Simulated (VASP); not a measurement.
# Ag (Fm-3m) in VASP: further runs

Runs on Ag. Level: PBE. Tasks: single point, relaxation of cell and atoms.

Everything below comes from runs of VASP 6.6.1. Logs are shortened: lines on timing, memory, paths and dates and some standing lists are left out, and cuts for length are marked.

**1. The cell of the first run**

The structure is cubic, space group Fm-3m (No. 225). The conventional cell has a = 4.158 Å, b = 4.158 Å, c = 4.158 Å, α = 90.00°, β = 90.00°, γ = 90.00°. Within 3.9 Å of Ag (site symmetry m-3m) lie 12 Ag at 2.94 Å.

**2. Single point, PBE**

File INCAR:

```
SYSTEM = Ag
  PREC = Accurate
  ENCUT = 500
  EDIFF = 1E-6
  ISMEAR = -1
  SIGMA = 0.5
  LREAL = .FALSE.
  LASPH = .TRUE.
  NELM = 120
  ALGO = Normal
  ISIF = 2
  LWAVE = .FALSE.
  LCHARG = .FALSE.
  GGA = PE
  NBANDS = 102
  GGA_COMPAT = .FALSE.
```

File KPOINTS:

```
regular mesh
0
G
  3 3 3
  0 0 0
```

File POSCAR:

```
Ag
1.0
   -4.1575349964      4.1575349964      4.1575349964
    4.1575349964     -4.1575349964      4.1575349964
    4.1575349964      4.1575349964     -4.1575349964
Ag
16
Direct
    0.0000000000      0.0000000000      0.0000000000
    0.0000000000      0.2500000000      0.7500000000
    0.0000000000      0.5000000000      0.5000000000
    0.0000000000      0.7500000000      0.2500000000
    0.2500000000      0.0000000000      0.7500000000
    0.2500000000      0.2500000000      0.5000000000
    0.2500000000      0.5000000000      0.2500000000
    0.2500000000      0.7500000000      0.0000000000
    0.5000000000      0.0000000000      0.5000000000
    0.5000000000      0.2500000000      0.2500000000
    0.5000000000      0.5000000000      0.0000000000
    0.5000000000      0.7500000000      0.7500000000
    0.7500000000      0.0000000000      0.2500000000
    0.7500000000      0.2500000000      0.0000000000
    0.7500000000      0.5000000000      0.7500000000
    0.7500000000      0.7500000000      0.5000000000
```

Potentials or basis: VASP PAW PBE potentials, release 64 (Ag).

Started as:

```bash
$ cat potpaw_PBE.64/Ag/POTCAR > POTCAR
$ mpirun -np 1 vasp_std > vasp.out
```

OUTCAR:

```text
SYSTEM = Ag
   PREC = Accurate
   ENCUT = 500
   EDIFF = 1E-6
   ISMEAR = -1
   LREAL = .FALSE.
   LASPH = .TRUE.
   NELM = 120
   ISIF = 2
   GGA = PE

 ion  position               nearest neighbor table
   1  0.000  0.000  0.000-   2 2.94   4 2.94   5 2.94   6 2.94   7 2.94   8 2.94  10 2.94  13 2.94
                            14 2.94  16 2.94  15 2.94  12 2.94
   2  0.000  0.250  0.750-   1 2.94   3 2.94   5 2.94   6 2.94   7 2.94   8 2.94  11 2.94  14 2.94
                            15 2.94  13 2.94  16 2.94   9 2.94
   3  0.000  0.500  0.500-   2 2.94   4 2.94   5 2.94   6 2.94   7 2.94   8 2.94  12 2.94  15 2.94
                            16 2.94  14 2.94  13 2.94  10 2.94
   4  0.000  0.750  0.250-   1 2.94   3 2.94   5 2.94   6 2.94   7 2.94   8 2.94   9 2.94  13 2.94
                            16 2.94  15 2.94  14 2.94  11 2.94
   5  0.250  0.000  0.750-   1 2.94   2 2.94   6 2.94   8 2.94   9 2.94  10 2.94  11 2.94  12 2.94
                            14 2.94   4 2.94   3 2.94  16 2.94
   6  0.250  0.250  0.500-   2 2.94   3 2.94   5 2.94   7 2.94   9 2.94  10 2.94  11 2.94  12 2.94
                            15 2.94   1 2.94   4 2.94  13 2.94
   7  0.250  0.500  0.250-   3 2.94   4 2.94   6 2.94   8 2.94   9 2.94  10 2.94  11 2.94  12 2.94
                            16 2.94   2 2.94   1 2.94  14 2.94
   8  0.250  0.750  0.000-   1 2.94   4 2.94   5 2.94   7 2.94   9 2.94  10 2.94  11 2.94  12 2.94
                            13 2.94   3 2.94   2 2.94  15 2.94
   9  0.500  0.000  0.500-   2 2.94   5 2.94   6 2.94  10 2.94  12 2.94  13 2.94  14 2.94  15 2.94
                            16 2.94   8 2.94   7 2.94   4 2.94
  10  0.500  0.250  0.250-   3 2.94   6 2.94   7 2.94   9 2.94  11 2.94  13 2.94  14 2.94  15 2.94
                            16 2.94   5 2.94   8 2.94   1 2.94
  11  0.500  0.500  0.000-   4 2.94   7 2.94   8 2.94  10 2.94  12 2.94  13 2.94  14 2.94  15 2.94
                            16 2.94   6 2.94   5 2.94   2 2.94
  12  0.500  0.750  0.750-   1 2.94   5 2.94   8 2.94   9 2.94  11 2.94  13 2.94  14 2.94  15 2.94
                            16 2.94   7 2.94   6 2.94   3 2.94
  13  0.750  0.000  0.250-   1 2.94   2 2.94   3 2.94   4 2.94   6 2.94   9 2.94  10 2.94  14 2.94
                            16 2.94  12 2.94  11 2.94   8 2.94
  14  0.750  0.250  0.000-   1 2.94   2 2.94   3 2.94   4 2.94   7 2.94  10 2.94  11 2.94  13 2.94
                            15 2.94   9 2.94  12 2.94   5 2.94
  15  0.750  0.500  0.750-   1 2.94   2 2.94   3 2.94   4 2.94   8 2.94  11 2.94  12 2.94  14 2.94
                            16 2.94  10 2.94   9 2.94   6 2.94
  16  0.750  0.750  0.500-   1 2.94   2 2.94   3 2.94   4 2.94   5 2.94   9 2.94  12 2.94  13 2.94
                            15 2.94  11 2.94  10 2.94   7 2.94

  LATTYP: Found a body centered cubic cell.
 ALAT       =     8.3150699928

  Lattice vectors:

 A1 = (  -4.1575349964,   4.1575349964,   4.1575349964)
 A2 = (   4.1575349964,  -4.1575349964,   4.1575349964)
 A3 = (   4.1575349964,   4.1575349964,  -4.1575349964)

Analysis of symmetry for initial positions (statically):
[... 137 lines left out ...]
   ISMEAR =    -1;   SIGMA  =   0.50  broadening in eV -4-tet -1-fermi 0-gaus
   EFERMI_NEDOS =   21; number of points for ismear=-14 and -15
   IALGO  =     38    algorithm
   IMIX   =      4    mixing-type and parameters
     AMIX     =   0.40;   BMIX     =  1.00
     AMIX_MAG =   1.60;   BMIX_MAG =  1.00
  volume/ion in A,a.u.               =      17.97       121.24
  Fermi-wavevector in a.u.,A,eV,Ry     =   1.390133  2.626971 26.292862  1.932471
  Thomas-Fermi vector in A             =   2.514098
   LORBIT       =      0    0 simple, 1 ext, 2 COOP (PROOUT), +10 PAW based schemes
   GGA     = PE    functional components
   LHFCALC =     F    Hartree Fock is set to
   AEXX    =    0.0000 exact exchange contribution
   IVDW    =     0    specifies the selected vdW correction
   LEPSILON=     F    determine dielectric tensor
   LRPA    =     F    only Hartree local field effects (RPA)
 non-spin polarized calculation
  energy-cutoff  :      500.00
  volume of cell :      287.45
 maximum number of plane-waves:      7316
 NGX is ok and might be reduce to    54

 number of electron     175.9999914 magnetization

 Free energy of the ion-electron system (eV)
  ---------------------------------------------------
  ext. energy  EPLUGINS =         0.00000000
  ---------------------------------------------------
  free energy    TOTEN  =       -45.26712144 eV

  energy without entropy =      -41.51259630  energy(sigma->0) =      -43.38985887

 E-fermi :   7.7571     XC(G=0): -11.9041

 val. band max:        7.4871324191   @ k =   0.3333   0.0000   0.0000
 cond. band min:       8.2957840801   @ k =   0.3333   0.3333   0.0000
 fundamental gap:      0.8086516610
 Fermi energy:         7.7571254670

 k-point     1 :       0.0000    0.0000    0.0000
  band No.  band energies     occupation
      1       0.3312      2.00000
      2       1.6000      1.99999
      3       1.6000      1.99999
      4       1.6000      1.99999
      5       1.7196      1.99999
      6       1.7196      1.99999
[... 401 lines left out ...]
     99      11.9098      0.00049
    100      11.9098      0.00049
 [bands above 100 left out]

------------------------ aborting loop because EDIFF is reached ----------------------------------------

  FORCE on cell =-STRESS in cart. coord.  units (eV):
  Direction    XX          YY          ZZ          XY          YZ          ZX
  --------------------------------------------------------------------------------------
  -------------------------------------------------------------------------------------
  Total       -0.2092337     -0.2092337     -0.2092337      0.0000000     -0.0000000      0.0000000
  in kB       -1.1662039     -1.1662039     -1.1662039      0.0000000     -0.0000000      0.0000000
  external PRESSURE =      -1.1662039 kB  Pullay stress =       0.0000000 kB

 VOLUME and BASIS-vectors are now :
 -----------------------------------------------------------------------------
  energy-cutoff  :      500.00
  volume of cell :      287.45
      direct lattice vectors                 reciprocal lattice vectors
    -4.157534996  4.157534996  4.157534996     0.000000000  0.120263570  0.120263570
     4.157534996 -4.157534996  4.157534996     0.120263570  0.000000000  0.120263570
     4.157534996  4.157534996 -4.157534996     0.120263570  0.120263570  0.000000000

 POSITION                                       TOTAL-FORCE (eV/Angst)
 -----------------------------------------------------------------------------------
      0.00000      0.00000      0.00000         0.000000      0.000000      0.000000
      4.15753      2.07877     -2.07877         0.000000      0.000000      0.000000
      4.15753      0.00000      0.00000        -0.000000     -0.000000     -0.000000
      4.15753     -2.07877      2.07877         0.000000      0.000000     -0.000000
      2.07877      4.15753     -2.07877        -0.000000     -0.000000      0.000000
      2.07877      2.07877      0.00000        -0.000000     -0.000000     -0.000000
[... 8 lines left out ...]
      2.07877      4.15753      2.07877        -0.000000      0.000000      0.000000
      2.07877      2.07877      4.15753         0.000000     -0.000000      0.000000
 -----------------------------------------------------------------------------------
    total drift:                                0.000000      0.000000      0.000000

  FREE ENERGIE OF THE ION-ELECTRON SYSTEM (eV)
  ---------------------------------------------------
  free  energy   TOTEN  =       -45.2671214440 eV

  energy  without entropy=      -41.5125963037  energy(sigma->0) =      -43.38985887
```

OSZICAR:

```text
N       E                     dE             d eps       ncg     rms          rms(c)
DAV:   1     0.126098555126E+04    0.12610E+04   -0.88826E+04   824   0.167E+03
DAV:   2    -0.451216695462E+01   -0.12655E+04   -0.12141E+04   836   0.389E+02
DAV:   3    -0.488326157296E+02   -0.44320E+02   -0.43219E+02   866   0.740E+01
DAV:   4    -0.492929063703E+02   -0.46029E+00   -0.45938E+00   852   0.736E+00
DAV:   5    -0.492965940694E+02   -0.36877E-02   -0.36874E-02   854   0.670E-01    0.188E+01
DAV:   6    -0.453953549290E+02    0.39012E+01   -0.15047E+01   834   0.168E+01    0.125E+01
DAV:   7    -0.453066766356E+02    0.88678E-01   -0.16616E-01   840   0.129E+00    0.713E+00
DAV:   8    -0.452668391905E+02    0.39837E-01   -0.98160E-03   852   0.385E-01    0.173E-01
DAV:   9    -0.452669891106E+02   -0.14992E-03   -0.27889E-04   852   0.558E-02    0.637E-02
DAV:  10    -0.452671212149E+02   -0.13210E-03   -0.95452E-05   852   0.442E-02    0.695E-03
DAV:  11    -0.452671214440E+02   -0.22917E-06   -0.19692E-06   522   0.616E-03
   1 F= -.45267121E+02 E0= -.43389859E+02  d E =-.375453E+01
```

Wall time 5 min (1 thread of Intel Xeon 8481C, shared host); peak memory 0.41 GiB.

Results:

```
Free energy            : -45.2671 eV
Pressure               : -0.1 GPa
Band gap on the k mesh : zero (bands 88 and 89 overlap by 1.17 eV)
```

Levels at points of the mesh, in eV from the Fermi level:
```
           k point  band 86  band 87  band 88  band 89  band 90  band 91  band 92  band 93
(0.00, 0.00, 0.00)    -0.63    -0.63    -0.63    -0.63    -0.63    -0.63    -0.63    -0.63
```

Caveat: so wide a smearing shifts energies and pressures.

**3. Relaxation of cell and atoms, PBE**

File INCAR:

```
SYSTEM = Ag
PREC = Accurate
ENCUT = 500
EDIFF = 1E-7
ISMEAR = -1
SIGMA = 0.5
LREAL = .False.
LASPH = .True.
NELM = 120
ALGO = Normal
ISIF = 3
LWAVE = .False.
LCHARG = .False.
GGA = PE
IBRION = 2
NSW = 80
EDIFFG = -0.005
GGA_COMPAT = .False.
NELMIN = 4
```

File KPOINTS:

```
regular mesh
0
Gamma
  16 16 16
  0 0 0
```

File POSCAR:

```
Ag
1.0
    0.0000000000      2.0521782000      2.0521782000
    2.0521782000      0.0000000000      2.0521782000
    2.0521782000      2.0521782000      0.0000000000
Ag
1
Direct
    0.0000000000      0.0000000000      0.0000000000
```

Potentials or basis: VASP PAW PBE potentials, release 64 (Ag).

Started as:

```bash
$ cat potpaw_PBE.64/Ag/POTCAR > POTCAR
$ mpirun -np 1 vasp_std > vasp.out
```

Wall time 25 s (1 thread of Intel Xeon (Emerald Rapids), shared host); peak memory 0.17 GiB.

Results (log left out):

```yaml
Free_energy: -2.8296 eV
Relaxed_volume: 17.95 Å³/atom
Relaxed_cell: a = 2.939 Å, b = 2.939 Å, c = 2.939 Å, α = 60.00°, β = 60.00°, γ = 60.00°
Space_group_after_relaxing_to_0.1_Å: Fm-3m (No. 225)
Energy_gained_by_relaxing: 7.3 meV/atom
Ionic_steps: 3
Pressure_after_relaxing: 0.0 GPa
Band_gap_on_the_k_mesh: zero (an odd number of electrons rules out a gap without spin polarisation)
```

Step by step:
| step | energy change (eV) | largest force (eV/Å) | pressure (GPa) | volume (Å³) |
| --- | --- | --- | --- | --- |
| 1 | 0.0000 | 0.0000 | 3.66 | 17.29 |
| 2 | -0.0055 | 0.0000 | -1.57 | 18.29 |
| 3 | -0.0073 | 0.0000 | 0.01 | 17.95 |

Final structure:
```
Ag
1.0
     0.00000    2.07806    2.07806
     2.07806    0.00000    2.07806
     2.07806    2.07806    0.00000
Ag
1
Cartesian
  0.0000 0.0000 0.0000
```

Levels at points of the mesh, in eV from the Fermi level:
```csv
k point,band 3,band 4,band 5,band 6,band 7,band 8,band 9
"(0.00, 0.00, 0.00)",-4.67,-4.67,-3.73,-3.73,15.87,19.15,19.15
"(0.50, 0.00, 0.00)",-4.69,-3.01,-3.01,-0.29,3.29,15.10,17.31
"(0.50, 0.50, 0.00)",-3.04,-2.82,-2.82,1.62,6.31,10.37,10.37
```

Caveat: so wide a smearing shifts energies and pressures.

**4. Single point, PBE**

File INCAR:

```
ALGO = Normal
EDIFF = 1E-6
ENCUT = 500
GGA = PE
GGA_COMPAT = F
ISIF = 2
ISMEAR = -1
LASPH = T
LCHARG = F
LREAL = F
LWAVE = F
NBANDS = 12
NELM = 120
PREC = Accurate
SIGMA = 0.5
```

File KPOINTS:

```
k-points
0
Gamma
  16 16 16
```

File POSCAR:

```
Ag
1.0
    0.0000000000      2.0787674982      2.0787674982
    2.0787674982      0.0000000000      2.0787674982
    2.0787674982      2.0787674982      0.0000000000
Ag
1
Direct
    0.0000000000      0.0000000000      0.0000000000
```

Potentials or basis: VASP PAW PBE potentials, release 64 (Ag).

Started as:

```bash
$ cat potpaw_PBE.64/Ag/POTCAR > POTCAR
$ mpirun -np 1 vasp_std > vasp.out
```

OUTCAR:

```text
EDIFF = 1E-6
   ENCUT = 500
   GGA = PE
   ISIF = 2
   ISMEAR = -1
   LASPH = T
   LREAL = F
   NELM = 120
   PREC = Accurate

 ion  position               nearest neighbor table
   1  0.000  0.000  0.000-

  LATTYP: Found a face centered cubic cell.
 ALAT       =     4.1575349964

  Lattice vectors:

 A1 = (   0.0000000000,   2.0787674982,   2.0787674982)
 A2 = (   2.0787674982,   0.0000000000,   2.0787674982)
 A3 = (   2.0787674982,   2.0787674982,   0.0000000000)

Analysis of symmetry for initial positions (statically):
=====================================================================
 Subroutine PRICEL returns:
 Original cell was already a primitive cell.

 Routine SETGRP: Setting up the symmetry group for a
 face centered cubic supercell.

 Subroutine GETGRP returns: Found 48 space group operations
 (whereof 48 operations were pure point group operations)
 out of a pool of 48 trial point group operations.

The static configuration has the point symmetry O_h .

Analysis of symmetry for dynamics (positions and initial velocities):
=====================================================================
 Subroutine PRICEL returns:
 Original cell was already a primitive cell.

 Routine SETGRP: Setting up the symmetry group for a
 face centered cubic supercell.

 Subroutine GETGRP returns: Found 48 space group operations
 (whereof 48 operations were pure point group operations)
 out of a pool of 48 trial point group operations.

The dynamic configuration has the point symmetry O_h .

 Subroutine INISYM returns: Found 48 space group operations
 (whereof 48 operations are pure point group operations),
 and found     1 'primitive' translations

----------------------------------------------------------------------------------------

                                     Primitive cell

  volume of cell :      17.9658

  direct lattice vectors                    reciprocal lattice vectors
     0.000000000  2.078767498  2.078767498    -0.240527139  0.240527139  0.240527139
[... 111 lines left out ...]
   AEXX    =    0.0000 exact exchange contribution
   IVDW    =     0    specifies the selected vdW correction
   LEPSILON=     F    determine dielectric tensor
   LRPA    =     F    only Hartree local field effects (RPA)
 non-spin polarized calculation
  energy-cutoff  :      500.00
  volume of cell :       17.97
 maximum number of plane-waves:       469
 NGX is ok and might be reduce to    24

 number of electron      11.0000000 magnetization

 Free energy of the ion-electron system (eV)
  ---------------------------------------------------
  ext. energy  EPLUGINS =         0.00000000
  ---------------------------------------------------
  free energy    TOTEN  =        -2.82977197 eV

  energy without entropy =       -2.59497921  energy(sigma->0) =       -2.71237559

 E-fermi :   7.7541     XC(G=0): -11.9041

 val. band max:        7.6720544706   @ k =   0.5000   0.1875   0.0625
 cond. band min:       7.7725514356   @ k =   0.4375   0.3750   0.0000
 fundamental gap:      0.1004969650
 Fermi energy:         7.7540659959

 k-point     1 :       0.0000    0.0000    0.0000
  band No.  band energies     occupation
      1       0.3313      2.00000
      2       3.0830      1.99982
      3       3.0830      1.99982
      4       3.0830      1.99982
      5       4.0234      1.99885
      6       4.0234      1.99885
      7      23.6251      0.00000
      8      26.8937      0.00000
      9      26.8937      0.00000
     10      26.8937      0.00000
     11      31.5813      0.00000
     12      32.3919      0.00000
[... 331 lines left out ...]
 k-point    24 :      -0.0625    0.0625    0.0000
  band No.  band energies     occupation
      1       0.6390      2.00000
      2       3.0058      1.99985
      3       3.1565      1.99980
      4       3.1831      1.99979
      5       3.9521      1.99900
      6       4.0426      1.99881
      7      23.5411      0.00000
      8      24.9054      0.00000
      9      26.2509      0.00000
     10      27.4593      0.00000
     11      30.6460      0.00000
     12      32.3455      0.00000

 [... further k-points ...]

------------------------ aborting loop because EDIFF is reached ----------------------------------------

  FORCE on cell =-STRESS in cart. coord.  units (eV):
  Direction    XX          YY          ZZ          XY          YZ          ZX
  --------------------------------------------------------------------------------------
  -------------------------------------------------------------------------------------
  Total       -0.0124322     -0.0124322     -0.0124322     -0.0000000      0.0000000     -0.0000000
  in kB       -1.1086941     -1.1086941     -1.1086941     -0.0000000      0.0000000     -0.0000000
  external PRESSURE =      -1.1086941 kB  Pullay stress =       0.0000000 kB

 VOLUME and BASIS-vectors are now :
 -----------------------------------------------------------------------------
  energy-cutoff  :      500.00
  volume of cell :       17.97
      direct lattice vectors                 reciprocal lattice vectors
     0.000000000  2.078767498  2.078767498    -0.240527139  0.240527139  0.240527139
     2.078767498  0.000000000  2.078767498     0.240527139 -0.240527139  0.240527139
     2.078767498  2.078767498  0.000000000     0.240527139  0.240527139 -0.240527139

 POSITION                                       TOTAL-FORCE (eV/Angst)
 -----------------------------------------------------------------------------------
      0.00000      0.00000      0.00000         0.000000     -0.000000      0.000000
 -----------------------------------------------------------------------------------
    total drift:                               -0.000000      0.000000     -0.000000

  FREE ENERGIE OF THE ION-ELECTRON SYSTEM (eV)
  ---------------------------------------------------
  free  energy   TOTEN  =        -2.8297719730 eV

  energy  without entropy=       -2.5949792129  energy(sigma->0) =       -2.71237559
```

It took 20 s on 1 thread of Intel Xeon 8481C, shared host; peak memory 0.16 GiB.

What came out:

| Property | Result |
| --- | --- |
| Free energy | -2.8298 eV |
| Pressure | -0.1 GPa |
| Band gap on the k mesh | zero (an odd number of electrons rules out a gap without spin polarisation) |

Caveat: so wide a smearing shifts energies and pressures.

**5. Summary**

```csv
task,cell,k mesh,gap on the mesh (eV),pressure (GPa)
single point,"a = 7.201 Å, angles 109.5°, 16 atoms, atomic positions A",3 × 3 × 3,none,-0.1
relaxation of cell and atoms,"relaxed from a = 2.902 Å, angles 60.0°, 1 atom, atomic positions B",16 × 16 × 16,none,0.0
single point,"a = 2.940 Å, angles 60.0°, 1 atom, atomic positions B",16 × 16 × 16,none,-0.1
```

Alike in all rows: level PBE; potentials or basis VASP PAW PBE potentials, release 64 (Ag); no spin polarisation; cutoff (eV) 500; smearing fermi-dirac 0.5 eV.

Caveats: so wide a smearing shifts energies and pressures.

Total energies depend on the potentials used, so only differences within one code and one set of settings carry meaning.

The gap in the log of VASP goes by the Fermi energy; the results here count the filled bands.